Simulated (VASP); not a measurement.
Write the native input for VASP 6.6.1 that does the following.

| Item | Value |
| --- | --- |
| Task | single point |
| Functional | PBE |
| Potentials or basis | VASP PAW PBE potentials, release 64 (Ti_sv, Br) |
| Cutoff | 520 eV |
| k mesh | 4 × 4 × 6 |
| Occupations | gaussian, width 0.1 eV |
| Spin | collinear spin |
| Starting moments | [1.0, 0.0] μB |
| Dipole correction | no |
| Further INCAR settings | ALGO = Normal; EDIFF = 1e-07; NBANDS = 20 |

The structure of TiBr lies in POSCAR:

```
TiBr
1.0
    3.2984639493      0.0000000000      0.0000000000
    0.0000000000      3.2984639493      0.0000000000
    0.0000000000      0.0000000000      3.2636194784
Ti Br
1 1
Direct
    0.0000000000      0.0000000000      0.0000000000
    0.5000000000      0.5000000000      0.5000000000
```

The cell was generated, and may not be a known phase.

These files were run (other wordings do the same):

INCAR

```
SYSTEM = TiBr
PREC     = Accurate       ! precision mode
ENCUT    = 520            ! plane-wave cutoff, eV
EDIFF    = 1E-7           ! SCF threshold, eV
ISMEAR   = 0              ! smearing method
SIGMA    = 0.1            ! smearing width, eV
LREAL    = .False.        ! projectors in reciprocal space
LASPH    = .True.         ! aspherical terms in the spheres
NELM     = 150            ! most SCF steps
ALGO     = Normal         ! electronic algorithm
ISIF     = 2              ! what is computed and relaxed
LWAVE    = .False.        ! write WAVECAR
LCHARG   = .False.        ! write CHGCAR
ISPIN    = 2              ! spin polarisation
MAGMOM   = 1 0            ! initial moments
LORBIT   = 11             ! projections on sites
LMAXMIX  = 4              ! l up to which the mixer works
GGA      = PE             ! functional
NBANDS   = 20             ! bands
```

KPOINTS

```
regular mesh
0
Gamma
  4 4 6
  0 0 0
```

Potentials or basis: VASP PAW PBE potentials, release 64 (Ti_sv, Br).

Run with:

```sh
$ cat potpaw_PBE.64/Ti_sv/POTCAR potpaw_PBE.64/Br/POTCAR > POTCAR
$ mpirun -np 1 vasp_std > vasp.out
```

It gave:

```yaml
Pressure: -0.1 GPa
Net_moment: 0.82 μB per cell
Site_moments: Ti +0.61; Br +0.00 μB
Valence_electrons_inside_the_program's_atomic_spheres: Ti 10.23; Br 4.89
```

Caveat: the k points lie up to 0.48 Å⁻¹ apart.

Run time: 14 s on 1 thread of Intel(R) Xeon(R) 6975P-C (Granite Rapids), on a shared host, peak memory 0.17 GiB.
